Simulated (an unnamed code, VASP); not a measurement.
# Two plane-wave programs on SrGa3

The input INCAR:

```
  PREC = Accurate
  ENCUT = 520
  EDIFF = 1E-6
  ISMEAR = 0
  SIGMA = 0.05
  LREAL = False
  LASPH = True
  NELM = 60
  ALGO = Fast
  ISIF = 2
  LWAVE = False
  LCHARG = False
  GGA = PE
  NBANDS = 32
```

KPOINTS

```
regular mesh
0
Gamma
  8 8 8
```

The input POSCAR:

```
SrGa3
1.0
    4.5284779453      0.0000000000      0.0000000000
    0.0000000000      4.5284779453      0.0000000000
    0.0000000000      0.0000000000      4.5284779453
Sr Ga
1 3
Direct
    0.0000000000      0.0000000000      0.0000000000
    0.0000000000      0.5000000000      0.5000000000
    0.5000000000      0.5110412374      0.0000000000
    0.5000000000      0.0000000000      0.5000000000
```

Input for the unnamed code:

```yaml
crystal:
  lattice:
    - [4.5284779453, 0.0, 0.0]
    - [0.0, 4.5284779453, 0.0]
    - [0.0, 0.0, 4.5284779453]
  atoms:
    - { symbol: Sr, position: [0.0, 0.0, 0.0] }
    - { symbol: Ga, position: [0.0, 0.5, 0.5] }
    - { symbol: Ga, position: [0.5, 0.5110412374, 0.0] }
    - { symbol: Ga, position: [0.5, 0.0, 0.5] }
basis:
  ecutwfc: 420
  ecutrho_ratio: 4
kpoints:
  mp_grid: { grid: [8, 8, 8] }
hamiltonian:
  xc: pbe
scf:
  occupations: { method: gaussian, width: 0.05 }
output:
  forces: true
  stress: true
  eigenvalues: true
  write_density: true
  write_potential: true
  elf: true
  volumetric_format: npy
```

Alike in both runs: task single point; functional PBE; k mesh 8 × 8 × 8; occupations gaussian, width 0.05 eV; no spin polarisation.

|  | VASP | unnamed code |
| --- | --- | --- |
| version | VASP 6.6.1 | unnamed code |
| potentials or method | VASP PAW PBE potentials, release 64 (Sr_sv, Ga_d), cutoff 520 eV | scalar-relativistic, plane waves, PAW |
| valence electrons in the cell | 49 | 49 |

VASP gave:

```
gap on the k mesh at the Fermi level (eV) : none
pressure (GPa)                            : 0.1
rms of the force components (eV/Å)        : 0.053
```

Task: Which values does the unnamed code return?

Result: gap on the k mesh at the Fermi level (eV): none; pressure (GPa): 0.0; rms of the force components (eV/Å): 0.053.

Atom by atom the forces differ by 0.000 eV/Å (rms over components). A gap of «none» marks a metal or a gap that the smearing closes.

Run times:

|  | unnamed code | VASP |
| --- | --- | --- |
| wall time | 24 s | not given |
| run on | 2 threads | 1 core |
| processor | Arm Neoverse V1 | virtual AMD Turin |
| launch command | `dft run input.yaml --threads 2 --pin off --max-ram 2662MiB --backend cpu --events-out ev --progress --plain --runs-dir out` | `mpirun -np 1 vasp_std > vasp.out` |

Each run was timed once on a shared host, so it is rough. A run may also have computed things that aren't shown. The unnamed code was a development build. These times show the scale of the cost.
